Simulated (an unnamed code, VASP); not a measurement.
## One calculation of HfO2, two programs

```
Hf O
1.0
     4.95943   -0.14567    0.03976
     0.14567   -4.85703   -0.08390
    -0.03976   -0.08390   -4.99548
Hf O
4 8
Direct
  0.49199 0.02433 0.51179
  0.97635 0.51577 0.51636
  0.99908 0.95897 0.03066
  0.49016 0.48962 0.01839
  0.29228 0.26849 0.26213
  0.72012 0.72400 0.20388
  0.78132 0.26383 0.75432
  0.27280 0.78152 0.71832
  0.71784 0.78241 0.72014
  0.26909 0.24995 0.73495
  0.27169 0.72805 0.24295
  0.71729 0.21306 0.28611
```

Change from the starting cell: all atoms moved at random (sigma 0.15 Å a component), cell strained at random (sigma 0.03).

Alike in both runs: task single point; functional r2SCAN; k mesh 6 × 6 × 6; occupations gaussian, width 0.05 eV; no spin polarisation.

|  | VASP | unnamed code |
| --- | --- | --- |
| version | VASP 6.6.1 | unnamed code |
| potentials or method | VASP PAW PBE potentials, release 64 (Hf_pv, O) | scalar-relativistic, plane waves, PAW |
| plane-wave cutoff (eV) | 520 | 500 |
| valence electrons in the cell | 88 | 152 |

```tsv
	VASP	unnamed code	unnamed code less VASP
gap on the k mesh at the Fermi level (eV)	3.24	3.26	+0.021
least direct gap on the mesh (eV)	3.24	3.26	+0.021
pressure (GPa)	40.4	44.3	+3.95
traceless stress, the component that is largest in VASP (GPa)	-14.68	-15.13	-0.449
rms of the force components (eV/Å)	3.441	3.451	+0.0100
```

VASP's potentials were made for PBE, not for r2SCAN. Atom by atom the forces differ by 0.039 eV/Å (rms over components). Both programs put the cell under a high pressure, so it lies far from rest at this level. With one functional, cell and mesh, what is left measures potentials, basis and numerics. VASP's potentials hold 88 valence electrons a cell and the unnamed code's 152, so a difference there can come from the potentials and not from the codes.

Neither program's run includes spin-orbit coupling.

Cost of the runs:

|  | VASP | unnamed code |
| --- | --- | --- |
| wall time | not given | 99 s |
| run on | 4 cores (one MPI rank each) | 2 threads |
| processor | virtual AMD Turin | virtual AMD Turin (Zen 5) |
| launch command | `mpirun -np 4 vasp_std > vasp.out` | `dft run input.yaml --threads 2 --pin off --max-ram 5120MiB --backend cpu --events-out ev --progress --plain --runs-dir out` |

Each time is that of a single run on a host shared with other jobs, which can slow it. A time includes anything else that the run computed. The unnamed code was a development build. These times show the scale of the cost.
